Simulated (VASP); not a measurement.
Set up this calculation in VASP 6.6.1, as the native input.

- Task: relaxation of cell and atoms
- Functional: LDA
- Potentials or basis: VASP PAW LDA potentials, release 64 (Na_pv, Ag)
- Cutoff: 500 eV
- k mesh: 5 × 5 × 5
- Occupations: methfessel-paxton, width 0.05 eV
- Spin: no spin polarisation
- Target pressure: 10 GPa
- Dipole correction: no
- Further INCAR settings: ALGO = Normal; EDIFF = 1e-07; IBRION = 2; EDIFFG = -0.02; NSW = 80; ISIF = 3

The structure of NaAg2 lies in POSCAR:

```
NaAg2
1.0
    0.0000000000      3.9615000000      3.9615000000
    3.9615000000      0.0000000000      3.9615000000
    3.9615000000      3.9615000000      0.0000000000
Na Ag
2 4
Direct
    0.0000000000      0.0000000000      0.0000000000
    0.2500000000      0.2500000000      0.2500000000
    0.6250000000      0.6250000000      0.6250000000
    0.1250000000      0.6250000000      0.6250000000
    0.6250000000      0.6250000000      0.1250000000
    0.6250000000      0.1250000000      0.6250000000
```

These files were run (other wordings do the same):

INCAR

```
PREC     = Accurate       # precision mode
ENCUT    = 500            # plane-wave cutoff, eV
EDIFF    = 1E-7           # SCF threshold, eV
ISMEAR   = 1              # smearing method
SIGMA    = 0.05           # smearing width, eV
LREAL    = False          # projectors in reciprocal space
LASPH    = True           # aspherical terms in the spheres
NELM     = 120            # most SCF steps
ALGO     = Normal         # electronic algorithm
ISIF     = 3              # what is computed and relaxed
LWAVE    = False          # write WAVECAR
LCHARG   = False          # write CHGCAR
GGA      = CA             # functional
IBRION   = 2              # ionic algorithm
NSW      = 80             # ionic steps
EDIFFG   = -0.02          # ionic threshold
PSTRESS  = 100.0        
GGA_COMPAT= False        
NELMIN   = 4
```

KPOINTS

```
regular mesh
0
Gamma
  5 5 5
```

Potentials or basis: VASP PAW LDA potentials, release 64 (Na_pv, Ag).

Command:

```sh
$ cat potpaw_LDA.64/Na_pv/POTCAR potpaw_LDA.64/Ag/POTCAR > POTCAR
$ mpirun -np 1 vasp_std > vasp.out
```

Results of the run:

```json
{"Relaxed volume": "17.20 Å³/atom", "Relaxed cell": "a = 5.265 Å, b = 5.265 Å, c = 5.265 Å, α = 60.00°, β = 60.00°, γ = 60.00°", "Space group after relaxing (to 0.1 Å)": "Fd-3m (No. 227)", "Energy change on relaxing (the run minimises the enthalpy)": "+30.2 meV/atom", "Ionic steps": "3", "Pressure after relaxing": "9.8 GPa", "Band gap on the k mesh": "zero (bands 29 and 30 overlap by 1.71 eV)"}
```

Caveat: the cell is relaxed towards a set pressure, so the run minimises the enthalpy, not the energy; the volume moved by over 15 % at a fixed basis, so the end points are rough.

It took 2.5 min on 1 thread of Intel Xeon 8481C (shared host), peak memory 0.23 GiB.
